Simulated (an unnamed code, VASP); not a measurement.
**Ge: VASP beside the unnamed code**

Contents of INCAR:

```
SYSTEM = Ge
ALGO = Normal
EDIFF = 1E-6
EDIFFG = -0.01
ENCUT = 600
GGA = RP
IBRION = 2
ISIF = 3
ISMEAR = -1
IVDW = 12
LASPH = .True.
LCHARG = .False.
LREAL = .False.
LWAVE = .False.
NELM = 80
NSW = 60
PREC = Accurate
SIGMA = 0.05
```

File KPOINTS:

```
k-points
0
Gamma
  11 11 10
  0 0 0
```

The input POSCAR:

```
Ge
1.0
    1.3971490000     -2.6005160000      0.0000000000
    1.3971490000      2.6005160000      0.0000000000
    0.0000000000      0.0000000000      2.6982310000
Ge
1
Direct
    0.5000000000      0.5000000000      0.0000000000
```

input.yaml

```yaml
crystal:
  lattice:
    - [1.397149, -2.600516, 0.0]
    - [1.397149, 2.600516, 0.0]
    - [0.0, 0.0, 2.698231]
  atoms:
    - { symbol: Ge, position: [0.5, 0.5, 0.0] }
hamiltonian:
  xc: rpbe
  pseudopotentials: { kind: paw }
  dispersion: d3bj
kpoints:
  mp_grid: { grid: [11, 11, 10] }
scf:
  occupations: { method: fermi_dirac, width: 0.05 }
output:
  forces: true
  stress: true
  eigenvalues: true
relax:
  f_tol: 0.01
  max_steps: 40
  cell: { stress_tol: 0.05 }
```

Alike in both runs: task relaxation of cell and atoms; functional RPBE; dispersion D3(BJ); k mesh 11 × 11 × 10; occupations fermi-dirac, width 0.05 eV; no spin polarisation.

```csv
,VASP,unnamed code
version,VASP 6.6.1,unnamed code
potentials or method,"VASP PAW PBE potentials, release 64 (Ge_d)",unnamed-code PAW
plane-wave cutoff (eV),600,420
valence electrons in the cell,14,14
```

|  | VASP | unnamed code | unnamed code less VASP |
| --- | --- | --- | --- |
| gap on the k mesh at the Fermi level, each at its own relaxed structure (eV) | none | none | - |
| relaxed volume (Å³/atom) | 15.70 | 15.68 | -0.013 |
| relaxed cell length with the largest relative difference (Å) | 2.686 | 2.685 | -0.0015 |

VASP's potentials were made for PBE, not for RPBE. A gap of «none» marks a metal or a gap that the smearing closes.

Noted on VASP's run: the volume moved by over 15 %. Noted on the unnamed code's run: the volume moved by over 15 %; the plane-wave basis is chosen anew once the cell has moved, so the energies of steps on either side of that aren't comparable.

Cost of the runs:

|  | VASP | unnamed code |
| --- | --- | --- |
| wall time | not given | 15 s |
| run on | 1 core | 2 threads |
| processor | Intel Xeon 8259CL | Arm Neoverse V1 |
| launch command | `mpirun -np 1 vasp_std > vasp.out` | `dft run input.yaml --threads 2 --pin off --max-ram 5632MiB --backend cpu --events-out ev --progress --plain --runs-dir out` |

Each time is that of a single run on a host shared with other jobs, which can slow it. The unnamed code's time covers its whole relaxation, of 9 steps. The unnamed code was a development build. These times show the scale of the cost.
